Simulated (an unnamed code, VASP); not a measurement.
One calculation of ZnSnP2, two programs

```xyz
8
Lattice="-2.8252 2.8252 5.6636 2.8252 -2.8252 5.6636 2.8252 2.8252 -5.6636" Properties=species:S:1:pos:R:3 pbc="T T T"
Zn    0.0000    2.8252    2.8318
Zn    0.0000    0.0000    0.0000
Sn    2.8252    0.0000    2.8318
Sn    0.0000    0.0000    5.6636
P     1.2898    1.4126    1.4159
P    -1.4126    1.5354    4.2477
P     4.2378    1.2898   -1.4159
P     1.5354    1.4126    7.0795
```

Alike in both runs: task single point; functional r2SCAN; k mesh 6 × 6 × 6; no spin polarisation.

|  | VASP | unnamed code |
| --- | --- | --- |
| version | VASP 6.6.1 | unnamed code |
| potentials or method | VASP PAW PBE potentials, release 64 (Zn, Sn_d, P) | plane waves, PAW |
| plane-wave cutoff (eV) | 550 | 500 |
| occupations | gaussian, width 0.01 eV | fixed |
| valence electrons in the cell | 72 | 72 |

The unnamed code gave:

```
gap on the k mesh at the Fermi level (eV) : 1.25
pressure (GPa)                            : 0.0
rms of the force components (eV/Å)        : 0.000
```

Problem. Which values does VASP return?

Solution. gap on the k mesh at the Fermi level (eV): 1.25; pressure (GPa): -0.1; rms of the force components (eV/Å): 0.007.

VASP's potentials were made for PBE, not for r2SCAN. Atom by atom the forces differ by 0.007 eV/Å (rms over components).

Time and hardware:

|  | VASP | unnamed code |
| --- | --- | --- |
| wall time | not given | 26 s |
| run on | 1 core | 2 threads |
| processor | Intel Xeon Platinum 8488C (Sapphire Rapids) | AMD EPYC 7R13 (Zen 3) |
| launch command | `mpirun -np 1 vasp_std > vasp.out` | `dft run input.yaml --threads 2 --pin off --max-ram 29491MiB --backend cpu --events-out ev --progress --plain --runs-dir out` |

Each time is that of a single run on a shared host, so it is rough. A time includes anything else that the run computed. The unnamed code was a development build.
